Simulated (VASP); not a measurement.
Here is a VASP 6.6.1 calculation.

INCAR

```
ALGO     = Fast           # electronic algorithm
EDIFF    = 1E-6           # SCF threshold, eV
ENCUT    = 520            # plane-wave cutoff, eV
GGA      = PS             # functional
ISIF     = 2              # what is computed and relaxed
ISMEAR   = 0              # smearing method
LASPH    = T              # aspherical terms in the spheres
LCHARG   = F              # write CHGCAR
LREAL    = F              # projectors in reciprocal space
LWAVE    = F              # write WAVECAR
NBANDS   = 12             # bands
NELM     = 80             # most SCF steps
PREC     = Accurate       # precision mode
SIGMA    = 0.15           # smearing width, eV
```

The input KPOINTS:

```
k-points
0
Gamma
  30 30 30
```

POSCAR

```
Cu
1.0
   -1.4739935642      1.4739935642      1.3600071991
    1.4739935642     -1.4739935642      1.3600071991
    1.4161898950      1.4161898950     -1.3600071991
Cu
1
Direct
    0.0000000000      0.0000000000      0.0000000000
```

Potentials or basis: VASP PAW PBE potentials, release 64 (Cu).

The run is started by

```bash
$ cat potpaw_PBE.64/Cu/POTCAR > POTCAR
$ mpirun -np 1 vasp_std > vasp.out
```

Question: What does it give for the pressure?

Answer: 1.2 GPa.

Question: Estimate the band gap on the k mesh.

Answer: Zero (an odd number of electrons rules out a gap without spin polarisation).

Stress tensor (GPa, compression positive):
```
1.08 4.88 0.00
4.88 1.08 0.00
0.00 0.00 1.42
```

Caveat: the cell differs from its parent crystal (strain -0.0400 x Voigt [0, 0, 0, 0, 0, 1]); the PAW data sets were made with another functional, which shifts forces and pressure a little.

Cost: the PBEsol single point behind this took 4.6 min (wall time) on one MPI rank of AMD EPYC 9R45 (Zen 5). The host was shared with other jobs.
